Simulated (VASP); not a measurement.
Set up this calculation in VASP 6.6.1, as the native input.

| Property | Result |
| --- | --- |
| Task | single point |
| Functional | PBE |
| Potentials or basis | VASP PAW PBE potentials, release 64 (B, W_sv) |
| Cutoff | 500 eV |
| k mesh | 4 × 4 × 4 |
| Occupations | gaussian, width 0.1 eV |
| Spin | no spin polarisation |
| Dipole correction | no |
| Further INCAR settings | ALGO = Normal; EDIFF = 1e-06; NBANDS = 33 |

The structure of B3W lies in POSCAR:

```
B3W
1.0
    4.1879746067      0.0000000000      0.0000000000
    0.0000000000      4.1879746067      0.0000000000
    0.0000000000      0.0000000000      4.1879746067
B W
6 2
Direct
    0.0000000000      0.5000000000      0.2500000000
    0.0000000000      0.5000000000      0.7500000000
    0.2500000000      0.0000000000      0.5000000000
    0.7500000000      0.0000000000      0.5000000000
    0.5000000000      0.7500000000      0.0000000000
    0.5000000000      0.2500000000      0.0000000000
    0.0000000000      0.0000000000      0.0000000000
    0.5000000000      0.5000000000      0.5000000000
```

The input as run:

INCAR

```
SYSTEM = B3W
PREC     = Accurate       ! precision mode
ENCUT    = 500            ! plane-wave cutoff, eV
EDIFF    = 1E-6           ! SCF threshold, eV
ISMEAR   = 0              ! smearing method
SIGMA    = 0.1            ! smearing width, eV
LREAL    = .FALSE.        ! projectors in reciprocal space
LASPH    = .TRUE.         ! aspherical terms in the spheres
NELM     = 120            ! most SCF steps
ALGO     = Normal         ! electronic algorithm
ISIF     = 2              ! what is computed and relaxed
LWAVE    = .FALSE.        ! write WAVECAR
LCHARG   = .FALSE.        ! write CHGCAR
GGA      = PE             ! functional
NBANDS   = 33             ! bands
GGA_COMPAT= .FALSE.
```

KPOINTS

```
Automatic mesh
0
G
  4 4 4
  0 0 0
```

Potentials or basis: VASP PAW PBE potentials, release 64 (B, W_sv).

Launch:

```sh
$ cat potpaw_PBE.64/B/POTCAR potpaw_PBE.64/W_sv/POTCAR > POTCAR
$ mpirun -np 1 vasp_std > vasp.out
```

Results of the run:

- Pressure: -3.8 GPa
- Band gap on the k mesh: zero (bands 23 and 24 overlap by 1.55 eV)

Caveat: the k points lie up to 0.38 Å⁻¹ apart, too coarse for converged energies and pressures of a metal; spin-orbit coupling is left out, which moves the levels of the heavy elements.

It took 40 s on 1 thread of Intel Xeon 8481C, with other jobs on the host, peak memory 0.18 GiB.
